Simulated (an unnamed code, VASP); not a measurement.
# Sr2Li3Mo in VASP and in the unnamed code

```
Li Sr Mo
1.0
     4.53127    0.00000    0.00000
    -2.26563    3.92419    0.00000
     0.00000    0.00000    7.68971
Li Sr Mo
3 2 1
Direct
  0.00000 0.00000 0.23098
  0.00000 0.00000 0.76902
  0.00000 0.00000 0.50000
  0.33333 0.66667 0.00000
  0.66667 0.33333 0.00000
  0.00000 0.00000 0.00000
```

Alike in both runs: task single point; functional PBE; k mesh 6 × 6 × 2; occupations gaussian, width 0.1 eV; no spin polarisation.

|  | VASP | unnamed code |
| --- | --- | --- |
| version | VASP 6.6.1 | unnamed code |
| potentials or method | VASP PAW PBE potentials, release 64 (Li_sv, Sr_sv, Mo_sv) | scalar-relativistic, plane waves, PAW |
| plane-wave cutoff (eV) | 520 | 420 |
| valence electrons in the cell | 43 | 43 |

The unnamed code gave:

```
gap on the k mesh at the Fermi level (eV) : none
rms of the force components (eV/Å)        : 1.596
```

Task: Which values does VASP return?

Result: gap on the k mesh at the Fermi level (eV): none; rms of the force components (eV/Å): 1.687.

Atom by atom the forces differ by 0.091 eV/Å (rms over components). A gap of «none» marks a metal or a gap that the smearing closes.

The k mesh is coarse, so the values compare programs but aren't converged. Noted on VASP's run: the cutoff is under 1.25 times that of the potentials, so the pressure is a little rough.

Run times:

|  | VASP | unnamed code |
| --- | --- | --- |
| wall time | not given | 1.9 s |
| run on | 1 core | 1 thread |
| processor | Intel Xeon 6975P-C (Granite Rapids) | Intel Xeon 6975P-C (Granite Rapids) |
| launch command | `mpirun -np 1 vasp_std > vasp.out` | `dft run input.yaml --threads 1 --pin off --max-ram 2560MiB --backend cpu --events-out ev --progress --plain --runs-dir out` |

Each run was timed once on a shared host, so it is rough. A run may also have computed things that aren't shown. The unnamed code was a development build.
